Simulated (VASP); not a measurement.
Set up this calculation in VASP 6.6.1, as the native input.

```yaml
Task: single point
Functional: PBEsol
Potentials_or_basis: VASP PAW PBE potentials, release 64 (Ti_sv, Pt)
Cutoff: 500 eV
k_mesh: 9 × 9 × 9
Occupations: fermi-dirac, width 0.0348 eV
Spin: no spin polarisation
Dipole_correction: no
Further_INCAR_settings: ALGO = Normal; EDIFF = 1e-06; NBANDS = 29
```

The structure of TiPt3 lies in POSCAR:

```
TiPt3
1.0
    3.8567530000      0.0000000000      0.0000000000
    0.0000000000      3.8567530000      0.0000000000
    0.0000000000      0.0000000000      3.8567530000
Ti Pt
1 3
Direct
    0.0000000000      0.0000000000      0.0000000000
    0.0000000000      0.5000000000      0.5000000000
    0.5000000000      0.0000000000      0.5000000000
    0.5000000000      0.5000000000      0.0000000000
```

One way to write it, as run:

INCAR

```
SYSTEM = TiPt3
PREC = Accurate
ENCUT = 500
EDIFF = 1E-6
ISMEAR = -1
SIGMA = 0.0348
LREAL = .False.
LASPH = .True.
NELM = 120
ALGO = Normal
ISIF = 2
LWAVE = .False.
LCHARG = .False.
GGA = PS
NBANDS = 29
GGA_COMPAT = .False.
```

KPOINTS

```
Automatic mesh
0
Gamma
  9 9 9
  0 0 0
```

Potentials or basis: VASP PAW PBE potentials, release 64 (Ti_sv, Pt).

Command:

```console
$ cat potpaw_PBE.64/Ti_sv/POTCAR potpaw_PBE.64/Pt/POTCAR > POTCAR
$ mpirun -np 1 vasp_std > vasp.out
```

It gave:

| Item | Value |
| --- | --- |
| Pressure | 9.2 GPa |
| Band gap on the k mesh | zero (bands 21 and 22 overlap by 1.65 eV) |

Caveat: the cell stands under pressure; the PAW data sets were made with another functional, which shifts forces and pressure a little; spin-orbit coupling is left out, which moves the levels of the heavy elements.

Wall time 42 s on 1 thread of Intel(R) Xeon(R) Processor (Emerald Rapids), on a shared host, peak memory 0.19 GiB.
